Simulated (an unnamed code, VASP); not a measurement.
**One calculation of MgCd3S4, two programs**

INCAR

```
SYSTEM = MgCd3S4
ALGO = Normal
EDIFF = 1E-7
ENCUT = 520
GGA = PE
ISIF = 2
ISMEAR = 0
LASPH = .TRUE.
LCHARG = .FALSE.
LREAL = .FALSE.
LWAVE = .FALSE.
NBANDS = 41
NELM = 80
PREC = Accurate
SIGMA = 0.1
```

KPOINTS

```
k-points
0
G
  4 4 4
  0 0 0
```

POSCAR

```
MgCd3S4
1.0
   -2.8409150000      2.8409150000      5.6818300000
    2.8409150000     -2.8409150000      5.6818300000
    2.8409150000      2.8409150000     -5.6818300000
Mg Cd S
1 3 4
Direct
    0.0000000000      0.0000000000      0.0000000000
    0.5000000000      0.5000000000      0.0000000000
    0.7500000000      0.2500000000      0.5000000000
    0.2500000000      0.7500000000      0.5000000000
    0.7500000000      0.7500000000      0.0000000000
    0.2500000000      0.2500000000      0.0000000000
    0.5000000000      0.0000000000      0.5000000000
    0.0000000000      0.5000000000      0.5000000000
```

Input for the unnamed code:

```yaml
crystal:
  lattice:
    - [-2.840915, 2.840915, 5.68183]
    - [2.840915, -2.840915, 5.68183]
    - [2.840915, 2.840915, -5.68183]
  atoms:
    - { symbol: Mg, position: [0.0, 0.0, 0.0] }
    - { symbol: Cd, position: [0.5, 0.5, 0.0] }
    - { symbol: Cd, position: [0.75, 0.25, 0.5] }
    - { symbol: Cd, position: [0.25, 0.75, 0.5] }
    - { symbol: S, position: [0.75, 0.75, 0.0] }
    - { symbol: S, position: [0.25, 0.25, 0.0] }
    - { symbol: S, position: [0.5, 0.0, 0.5] }
    - { symbol: S, position: [0.0, 0.5, 0.5] }
basis:
  ecutwfc: 420
kpoints:
  mp_grid: { grid: [4, 4, 4] }
hamiltonian:
  xc: pbe
scf:
  occupations: { method: gaussian, width: 0.1 }
  lower_state_search: "off"
output:
  forces: true
  stress: true
  eigenvalues: true
```

Alike in both runs: task single point; functional PBE; k mesh 4 × 4 × 4; occupations gaussian, width 0.1 eV; no spin polarisation.

|  | VASP | unnamed code |
| --- | --- | --- |
| version | VASP 6.6.1 | unnamed code |
| potentials or method | VASP PAW PBE potentials, release 64 (Mg, Cd, S) | scalar-relativistic, plane waves, PAW |
| plane-wave cutoff (eV) | 520 | 420 |
| valence electrons in the cell | 62 | 94 |

|  | VASP | unnamed code | unnamed code less VASP |
| --- | --- | --- | --- |
| gap on the k mesh at the Fermi level (eV) | 0.22 | 0.23 | +0.006 |
| least direct gap on the mesh (eV) | 0.83 | 0.84 | +0.016 |
| pressure (GPa) | -6.9 | -7.0 | -0.13 |
| rms of the force components (eV/Å) | 0.070 | 0.064 | -0.0056 |

Atom by atom the forces differ by 0.006 eV/Å (rms over components). The functional is the same, so the differences come from potentials, cutoffs and numerics. VASP's potentials hold 62 valence electrons a cell and the unnamed code's 94, so a difference there can come from the potentials and not from the codes.

Run times:

- unnamed code: 3.1 s of wall time on 1 thread of an AMD EPYC 9R45 (Zen 5), started by `dft run input.yaml --threads 1 --pin off --max-ram 2560MiB --backend cpu --events-out ev --progress --plain --runs-dir out`.

Each time is that of a single run on a shared host, so it is rough. A run may also have computed things that aren't shown. The unnamed code was a development build. These times show the scale of the cost.
